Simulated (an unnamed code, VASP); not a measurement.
## SiTe in VASP and in the unnamed code

```
Si Te
1.0
     1.95364   -3.38218   -0.07240
    -5.73641   -3.31176    0.01087
     0.13692   -0.19452  -12.51490
Si Te
4 4
Direct
  0.02538 0.99399 0.18601
  0.52784 0.49463 0.18578
  0.97377 0.00628 0.81394
  0.47258 0.50523 0.81425
  0.51087 0.82978 0.30748
  0.01338 0.32978 0.30706
  0.98787 0.67009 0.69309
  0.48831 0.17022 0.69238
```

Change from the starting cell: cell x2, atoms moved at random (sigma 0.05 Å) and cell strained at random (1.5 %), then relaxed without symmetry.

Alike in both runs: functional PBE; k mesh 4 × 2 × 1; occupations gaussian, width 0.1 eV; no spin polarisation.

The unnamed code relaxed the structure, and its values are those at the end. VASP's run is a single point on that final structure, the one shown.

|  | VASP | unnamed code |
| --- | --- | --- |
| version | VASP 6.6.1 | unnamed code |
| potentials or method | VASP PAW PBE potentials, release 64 (Si, Te), cutoff 520 eV | scalar-relativistic, plane waves, PAW |
| valence electrons in the cell | 40 | 80 |

```tsv
	VASP	unnamed code	unnamed code less VASP
gap on the k mesh at the Fermi level (eV)	1.41	1.42	+0.003
least direct gap on the mesh (eV)	1.52	1.52	+0.003
pressure (GPa)	-0.1	-0.1	-0.02
rms of the force components (eV/Å)	0.010	0.006	-0.0044
```

VASP's potentials hold 40 valence electrons a cell and the unnamed code's 80, so a difference there can come from the potentials and not from the codes.

The k mesh is coarse, so the values compare programs but aren't converged. Spin-orbit coupling is off throughout.

Cost of the runs:

- unnamed code: 55 s of wall time on 1 thread of an Arm Neoverse N1, started by `dft run input.yaml --threads 1 --pin off --max-ram 2560MiB --backend cpu --events-out ev --progress --plain --runs-dir out`.

Each run was timed once on a host shared with other jobs, which can slow it. The unnamed code's time covers its whole relaxation, of 4 steps. The unnamed code was a development build. These times show the scale of the cost.
